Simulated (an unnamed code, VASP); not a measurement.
## Si3Ni4 in VASP and in the unnamed code

```
Ni Si
1.0
     3.05528    0.00000    0.00000
     0.00000    3.25831    0.00000
     0.00000    0.00000   30.61346
Ni Si
8 6
Direct
  0.50000 0.50000 0.25121
  0.00000 0.00000 0.29398
  0.50000 0.50000 0.39934
  0.00000 0.00000 0.44752
  0.50000 0.50000 0.55248
  0.00000 0.00000 0.60066
  0.50000 0.50000 0.70602
  0.00000 0.00000 0.74879
  0.50000 0.50000 0.32181
  0.00000 0.00000 0.36978
  0.50000 0.50000 0.47572
  0.00000 0.00000 0.52428
  0.50000 0.50000 0.63022
  0.00000 0.00000 0.67819
```

Alike in both runs: functional PBE; k mesh 11 × 11 × 1; occupations gaussian, width 0.1 eV; no spin polarisation.

The unnamed code relaxed the structure, and its values are those at the end. VASP's run is a single point on that final structure, the one shown.

```csv
,VASP,unnamed code
version,VASP 6.6.1,unnamed code
potentials or method,"VASP PAW PBE potentials, release 64 (Ni, Si), cutoff 520 eV","scalar-relativistic, plane waves, PAW"
valence electrons in the cell,104,168
```

|  | VASP | unnamed code | unnamed code less VASP |
| --- | --- | --- | --- |
| gap on the k mesh at the Fermi level (eV) | none | none | - |
| rms of the force components (eV/Å) | 0.012 | 0.001 | -0.0106 |

A gap of «none» marks a metal or a gap that the smearing closes. With one functional, cell and mesh, what is left measures potentials, basis and numerics. VASP's potentials hold 104 valence electrons a cell and the unnamed code's 168, so a difference there can come from the potentials and not from the codes.

Time and hardware:

- unnamed code: 12 min of wall time on 2 threads of an Arm Neoverse N1, started by `dft run input.yaml --threads 2 --pin off --max-ram 5120MiB --backend cpu --events-out ev --progress --plain --runs-dir out`.

Each time is that of a single run on a host shared with other jobs, which can slow it. The unnamed code's time covers its whole relaxation, of 5 steps. The unnamed code was a development build.
